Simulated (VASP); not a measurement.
# RuS3 (P2_1/m) in VASP: further runs

The runs below take RuS3 through single point, relaxation of cell and atoms, with PBEsol.

Program: VASP 6.6.1. These are calculated values, not measurements. Logs are shortened: lines on timing, memory, paths and dates and some standing lists are left out, and cuts for length are marked.

**1. The cell of the first run**

Symmetry: P2_1/m, No. 11, monoclinic system. The conventional cell has a = 4.825 Å, b = 3.446 Å, c = 8.519 Å, α = 90.00°, β = 97.67°, γ = 90.00°. Within 3.1 Å of Ru (site symmetry m) lie 8 S at 2.36 to 2.65 Å. S (site symmetry m) has 2 S at 2.08 to 2.74 Å and 2 Ru at 2.42 Å within 2.8 Å. Within 3.3 Å of S (site symmetry m) lie 4 Ru at 2.36 to 2.65 Å and 10 S at 3.01 to 3.29 Å. Within 2.8 Å of S (site symmetry m) lie 2 S at 2.08 to 2.74 Å and 2 Ru at 2.42 Å.

**2. Single point, PBEsol**

The input, INCAR:

```
SYSTEM = RuS3
ALGO = Normal
EDIFF = 1E-6
ENCUT = 520
GGA = PS
ISIF = 2
ISMEAR = 0
LASPH = .TRUE.
LCHARG = .FALSE.
LREAL = .FALSE.
LWAVE = .FALSE.
NBANDS = 42
NELM = 80
PREC = Accurate
SIGMA = 0.1
```

The input, KPOINTS:

```
k-points
0
G
  4 6 4
  0 0 0
```

The input, POSCAR:

```
RuS3
1.0
    4.8252616868      0.0000000000     -0.0012683996
    0.0000000000      3.4457385922      0.0000000000
   -1.1352785321      0.0000000000      8.4432732430
Ru S
2 6
Direct
    0.2888805124      0.7500000000      0.6605350605
    0.7111194876      0.2500000000      0.3394649395
    0.8893294869      0.7500000000      0.1797136427
    0.1106705131      0.2500000000      0.8202863573
    0.2427800093      0.2500000000      0.4688048582
    0.7572199907      0.7500000000      0.5311951418
    0.5419333895      0.2500000000      0.8192743472
    0.4580666105      0.7500000000      0.1807256528
```

Potentials or basis: VASP PAW PBE potentials, release 64 (Ru_pv, S).

Launch:

```bash
$ cat potpaw_PBE.64/Ru_pv/POTCAR potpaw_PBE.64/S/POTCAR > POTCAR
$ mpirun -np 1 vasp_std > vasp.out
```

OUTCAR:

```text
SYSTEM = RuS3
   EDIFF = 1E-6
   ENCUT = 520
   GGA = PS
   ISIF = 2
   ISMEAR = 0
   LASPH = .TRUE.
   LREAL = .FALSE.
   NELM = 80
   PREC = Accurate

 ion  position               nearest neighbor table
   1  0.289  0.750  0.661-   5 2.36   5 2.36   7 2.42   7 2.42   4 2.42   4 2.42   6 2.64   6 2.65

   2  0.711  0.250  0.339-   6 2.36   6 2.36   8 2.42   8 2.42   3 2.42   3 2.42   5 2.64   5 2.65

   3  0.889  0.750  0.180-   8 2.08   2 2.42   2 2.42   8 2.74
   4  0.111  0.250  0.820-   7 2.08   1 2.42   1 2.42   7 2.74
   5  0.243  0.250  0.469-   1 2.36   1 2.36   2 2.64   2 2.65
   6  0.757  0.750  0.531-   2 2.36   2 2.36   1 2.64   1 2.65
   7  0.542  0.250  0.819-   4 2.08   1 2.42   1 2.42   4 2.74
   8  0.458  0.750  0.181-   3 2.08   2 2.42   2 2.42   3 2.74

  LATTYP: Found a simple monoclinic cell.
 ALAT       =     4.8252618535
 B/A-ratio  =     0.7141039589
 C/A-ratio  =     1.7655530660
 COS(beta)  =    -0.1335208104

  Lattice vectors:

 A1 = (   4.8252616868,   0.0000000000,  -0.0012683996)
 A2 = (   0.0000000000,   3.4457385922,   0.0000000000)
 A3 = (  -1.1352785321,   0.0000000000,   8.4432732430)

Analysis of symmetry for initial positions (statically):
=====================================================================
 Subroutine PRICEL returns:
 Original cell was already a primitive cell.

 Routine SETGRP: Setting up the symmetry group for a
 simple monoclinic supercell.

 Subroutine GETGRP returns: Found  4 space group operations
 (whereof  2 operations were pure point group operations)
 out of a pool of  4 trial point group operations.

The static configuration has the point symmetry S_2 .
 The point group associated with its full space group is C_2h.

Analysis of symmetry for dynamics (positions and initial velocities):
=====================================================================
 Subroutine PRICEL returns:
 Original cell was already a primitive cell.

 Routine SETGRP: Setting up the symmetry group for a
 simple monoclinic supercell.

 Subroutine GETGRP returns: Found  4 space group operations
 (whereof  2 operations were pure point group operations)
 out of a pool of  4 trial point group operations.

The dynamic configuration has the point symmetry S_2 .
 The point group associated with its full space group is C_2h.

 Subroutine INISYM returns: Found  4 space group operations
[... 107 lines left out ...]
   ENCUT  =  520.0 eV  38.22 Ry    6.18 a.u.   8.97  6.41 15.84*2*pi/ulx,y,z
   NELM   =     80;   NELMIN=  2; NELMDL= -5     # of ELM steps
   EDIFF  = 0.1E-05   stopping-criterion for ELM
   LREAL  =      F    real-space projection
   EDIFFG = 0.1E-04   stopping-criterion for IOM
   NSW    =      0    number of steps for IOM
   IBRION =     -1    ionic relax: 0-MD 1-quasi-New 2-CG
   NFREE  =      0    steps in history (QN), initial steepest desc. (CG)
   ISIF   =      2    stress and relaxation
   ISYM   =      2    0-nonsym 1-usesym 2-fastsym
   POTIM  = 0.5000    time-step for ionic-motion
   TEBEG  =    0.0;   TEEND  =   0.0 temperature during run
   PSTRESS=    0.0 pullay stress
   NELECT =      64.0000    total number of electrons
   NUPDOWN=      -1.0000    fix difference up-down
   EMIN   =  10.00;   EMAX   =-10.00  energy-range for DOS
   EFERMI =   0.00;   METHOD = LEGACY
   ISMEAR =     0;   SIGMA  =   0.10  broadening in eV -4-tet -1-fermi 0-gaus
   EFERMI_NEDOS =   21; number of points for ismear=-14 and -15
   IALGO  =     38    algorithm
   IMIX   =      4    mixing-type and parameters
     AMIX     =   0.40;   BMIX     =  1.00
     AMIX_MAG =   1.60;   BMIX_MAG =  1.00
  volume/ion in A,a.u.               =      17.55       118.41
  Fermi-wavevector in a.u.,A,eV,Ry     =   1.259994  2.381044 21.600415  1.587586
  Thomas-Fermi vector in A             =   2.393526
   LORBIT       =      0    0 simple, 1 ext, 2 COOP (PROOUT), +10 PAW based schemes
   GGA     = PS    functional components
   LHFCALC =     F    Hartree Fock is set to
   AEXX    =    0.0000 exact exchange contribution
   IVDW    =     0    specifies the selected vdW correction
   LEPSILON=     F    determine dielectric tensor
   LRPA    =     F    only Hartree local field effects (RPA)
 non-spin polarized calculation
 Gauss-broadening in eV      SIGMA  =   0.10
  energy-cutoff  :      520.00
  volume of cell :      140.38
 maximum number of plane-waves:      3814
   NGX = 17   NGY = 13   NGZ = 31

 number of electron      64.0000015 magnetization

 Free energy of the ion-electron system (eV)
  ---------------------------------------------------
  ext. energy  EPLUGINS =         0.00000000
  ---------------------------------------------------
  free energy    TOTEN  =       -47.30419611 eV

  energy without entropy =      -47.28834946  energy(sigma->0) =      -47.29627279

 E-fermi :   7.3267     XC(G=0): -10.8716

 val. band max:        7.3253775830   @ k =   0.5000   0.1667   0.5000
 cond. band min:       7.3530607841   @ k =   0.5000   0.1667   0.5000
 fundamental gap:      0.0276832011
 Fermi energy:         7.3266804382

 k-point     1 :       0.0000    0.0000    0.0000
  band No.  band energies     occupation
      1     -35.9297      2.00000
      2     -35.9277      2.00000
      3     -35.7904      2.00000
      4     -35.7857      2.00000
      5     -35.6628      2.00000
      6     -35.6552      2.00000
[... 1069 lines left out ...]
     41      12.6942      0.00000
     42      12.9832      0.00000

 [... further k-points ...]
[... 5 lines left out ...]
  --------------------------------------------------------------------------------------
  -------------------------------------------------------------------------------------
  Total       -0.7217797     -0.1049445     -0.3006590      0.0000000      0.0000000      0.0157538
  in kB       -8.2379008     -1.1977646     -3.4315168      0.0000000      0.0000000      0.1798034
  external PRESSURE =      -4.2890607 kB  Pullay stress =       0.0000000 kB

 VOLUME and BASIS-vectors are now :
 -----------------------------------------------------------------------------
  energy-cutoff  :      520.00
  volume of cell :      140.38
      direct lattice vectors                 reciprocal lattice vectors
     4.825261687  0.000000000 -0.001268400     0.207249971  0.000000000  0.027866733
     0.000000000  3.445738592  0.000000000     0.000000000  0.290213542  0.000000000
    -1.135278532  0.000000000  8.443273243     0.000031134  0.000000000  0.118441666

 POSITION                                       TOTAL-FORCE (eV/Angst)
 -----------------------------------------------------------------------------------
      0.64403      2.58430      5.57671         0.020489     -0.000000      0.010585
      3.04595      0.86143      2.86529        -0.020489      0.000000     -0.010585
      4.08722      2.58430      1.51624        -0.101572      0.000000      0.029216
     -0.39724      0.86143      6.92576         0.101572      0.000000     -0.029216
      0.63925      0.86143      3.95794        -0.014883      0.000000      0.002433
      3.05073      2.58430      4.48407         0.014883      0.000000     -0.002433
      1.68487      0.86143      6.91667        -0.103853      0.000000     -0.043892
      2.00512      2.58430      1.52534         0.103853      0.000000      0.043892
 -----------------------------------------------------------------------------------
    total drift:                                0.000000     -0.000000      0.000000

  FREE ENERGIE OF THE ION-ELECTRON SYSTEM (eV)
  ---------------------------------------------------
  free  energy   TOTEN  =       -47.3041961074 eV

  energy  without entropy=      -47.2883494634  energy(sigma->0) =      -47.29627279
```

It took 5.5 min on 1 thread of AMD EPYC 9755, shared host; peak memory 0.31 GiB.

Results:

```yaml
Free_energy: -47.3042 eV
Pressure: -0.4 GPa
Largest_force: 0.113 eV/Å
Band_gap_on_the_k_mesh: zero (bands 32 and 33 overlap by 0.69 eV)
```

Forces in eV/Å, atoms in the order of the input:
```
Ru   0.020  0.000  0.011
Ru  -0.020  0.000 -0.011
S   -0.102  0.000  0.029
S    0.102  0.000 -0.029
S   -0.015  0.000  0.002
S    0.015  0.000 -0.002
S   -0.104  0.000 -0.044
S    0.104  0.000  0.044
```

Levels at points of the mesh, in eV from the Fermi level:
```tsv
k point	band 30	band 31	band 32	band 33	band 34	band 35
(0.00, 0.00, 0.00)	-1.37	-0.57	0.36	0.87	1.10	1.27
(0.50, 0.00, 0.00)	-1.20	-1.03	-0.97	0.22	0.49	0.61
(0.00, 0.50, 0.00)	-1.39	-0.59	-0.59	1.24	1.24	1.80
(0.50, 0.50, 0.00)	-1.29	-0.56	-0.56	-0.08	-0.08	1.38
(0.00, 0.00, 0.50)	-1.27	-0.59	0.35	0.87	1.13	1.29
(0.50, 0.00, 0.50)	-1.48	-1.01	-0.93	0.17	0.40	0.67
(0.00, 0.50, 0.50)	-1.38	-0.59	-0.59	1.20	1.20	1.85
(0.50, 0.50, 0.50)	-1.31	-0.56	-0.56	-0.05	-0.05	1.37
```

Caveat: the PAW data sets were made with another functional, which shifts forces and pressure a little; this functional lacks dispersion, which binds the layers, so the pressure and a relaxed spacing across them are unreliable.

**3. Relaxation of cell and atoms, PBEsol**

This run uses another cell than the first one, of 17.94 Å³/atom.

The input, INCAR:

```
SYSTEM = RuS3
  PREC = Accurate
  ENCUT = 600
  EDIFF = 1E-7
  ISMEAR = 0
  SIGMA = 0.1
  LREAL = .False.
  LASPH = .True.
  NELM = 80
  ALGO = Normal
  ISIF = 3
  LWAVE = .False.
  LCHARG = .False.
  GGA = PS
  IBRION = 2
  NSW = 80
  EDIFFG = -0.05
```

The input, KPOINTS:

```
regular mesh
0
Gamma
  4 6 4
  0 0 0
```

The input, POSCAR:

```
RuS3
1.0
    4.8398037987      0.0000000000      0.0170581912
    0.0000000000      3.4269994549      0.0000000000
   -1.1065776451      0.0000000000      8.6500095110
Ru S
2 6
Direct
    0.2838760632      0.7500000000      0.6526329099
    0.7161239368      0.2500000000      0.3473670901
    0.8856724066      0.7500000000      0.1765573089
    0.1143275934      0.2500000000      0.8234426911
    0.2381557420      0.2500000000      0.4466707242
    0.7618442580      0.7500000000      0.5533292758
    0.5294644472      0.2500000000      0.8237465052
    0.4705355528      0.7500000000      0.1762534948
```

Potentials or basis: VASP PAW PBE potentials, release 64 (Ru_pv, S).

Launch:

```bash
$ cat potpaw_PBE.64/Ru_pv/POTCAR potpaw_PBE.64/S/POTCAR > POTCAR
$ mpirun -np 1 vasp_std > vasp.out
```

Run time: 48 min. Hardware: 1 thread of AMD EPYC 9755, shared host; peak memory 0.37 GiB.

Results (log left out):

* Free energy: -47.3086 eV
* Relaxed volume: 17.52 Å³/atom
* Relaxed cell: a = 4.830 Å, b = 3.449 Å, c = 8.481 Å, α = 90.00°, β = 97.23°, γ = 90.00°
* Space group after relaxing (to 0.1 Å): P2_1/m (No. 11)
* Energy gained by relaxing: 56.3 meV/atom
* Ionic steps: 12
* Pressure after relaxing: 0.0 GPa
* Largest force after relaxing: 0.028 eV/Å
* Band gap on the k mesh: zero (bands 32 and 33 overlap by 0.67 eV)

Forces on the atoms (eV/Å):
```
Ru  -0.008  0.000  0.001
Ru   0.008  0.000 -0.001
S    0.015  0.000 -0.001
S   -0.015  0.000  0.001
S   -0.008  0.000  0.022
S    0.008  0.000 -0.022
S    0.008  0.000 -0.026
S   -0.008  0.000  0.026
```

Stress tensor (GPa, compression positive):
```
-0.12  0.00 -0.10
 0.00  0.14  0.00
-0.10  0.00 -0.01
```

Step by step:
| step | energy change (eV) | largest force (eV/Å) | pressure (GPa) | volume (Å³) |
| --- | --- | --- | --- | --- |
| 1 | 0.0000 | 1.5939 | -3.87 | 143.53 |
| 2 | -0.2730 | 0.3716 | 4.58 | 134.64 |
| 3 | -0.2937 | 0.6758 | 2.51 | 136.40 |
| 4 | -0.3707 | 0.4097 | -0.84 | 139.58 |
| 5 | -0.3708 | 0.3990 | -0.79 | 139.52 |
| 6 | -0.4377 | 0.1760 | -0.09 | 140.10 |
| 7 | -0.4432 | 0.0896 | 0.19 | 140.31 |
| 8 | -0.4473 | 0.0549 | -0.27 | 140.74 |
| 9 | -0.4473 | 0.0681 | -0.33 | 140.80 |
| 10 | -0.4492 | 0.0903 | 0.15 | 140.23 |
| 11 | -0.4493 | 0.0993 | 0.23 | 140.14 |
| 12 | -0.4504 | 0.0276 | 0.00 | 140.16 |

Final structure:
```cif
data_structure
_symmetry_space_group_name_H-M 'P 1'
_symmetry_Int_Tables_number 1
_cell_length_a 4.8303
_cell_length_b 3.4486
_cell_length_c 8.4812
_cell_angle_alpha 90.000
_cell_angle_beta 97.227
_cell_angle_gamma 90.000
_cell_volume 140.16
loop_
_atom_site_label
_atom_site_type_symbol
_atom_site_fract_x
_atom_site_fract_y
_atom_site_fract_z
_atom_site_occupancy
Ru1 Ru 0.28560 0.75000 0.66039 1
Ru2 Ru 0.71440 0.25000 0.33961 1
S1 S 0.89216 0.75000 0.17919 1
S2 S 0.10784 0.25000 0.82081 1
S3 S 0.24253 0.25000 0.46797 1
S4 S 0.75747 0.75000 0.53203 1
S5 S 0.53565 0.25000 0.81923 1
S6 S 0.46435 0.75000 0.18077 1
```

Levels at points of the mesh, in eV from the Fermi level:
| k point | band 28 | band 29 | band 30 | band 31 | band 32 | band 33 | band 34 | band 35 | band 36 | band 37 |
| --- | --- | --- | --- | --- | --- | --- | --- | --- | --- | --- |
| (0.00, 0.00, 0.00) | -1.67 | -1.66 | -1.40 | -0.57 | 0.33 | 0.85 | 1.07 | 1.24 | 1.46 | 1.49 |
| (0.50, 0.00, 0.00) | -2.46 | -1.40 | -1.23 | -1.05 | -0.96 | 0.26 | 0.57 | 0.61 | 0.77 | 1.37 |
| (0.00, 0.50, 0.00) | -2.79 | -1.42 | -1.42 | -0.61 | -0.61 | 1.25 | 1.25 | 1.78 | 1.78 | 1.91 |
| (0.50, 0.50, 0.00) | -3.46 | -1.32 | -1.32 | -0.53 | -0.53 | -0.08 | -0.08 | 1.41 | 1.41 | 1.87 |
| (0.00, 0.00, 0.50) | -1.99 | -1.72 | -1.30 | -0.60 | 0.32 | 0.84 | 1.13 | 1.29 | 1.40 | 1.42 |
| (0.50, 0.00, 0.50) | -2.55 | -1.69 | -1.52 | -1.04 | -0.97 | 0.20 | 0.48 | 0.68 | 0.84 | 1.48 |
| (0.00, 0.50, 0.50) | -2.74 | -1.41 | -1.41 | -0.60 | -0.60 | 1.16 | 1.16 | 1.85 | 1.85 | 2.06 |
| (0.50, 0.50, 0.50) | -3.45 | -1.34 | -1.34 | -0.53 | -0.53 | -0.06 | -0.06 | 1.40 | 1.40 | 1.96 |

Caveat: the PAW data sets were made with another functional, which shifts forces and pressure a little; this functional lacks dispersion, which binds the layers, so the pressure and a relaxed spacing across them are unreliable; the relaxation stopped at a loose force limit of 0.05 eV/Å, so its end isn't a converged minimum.
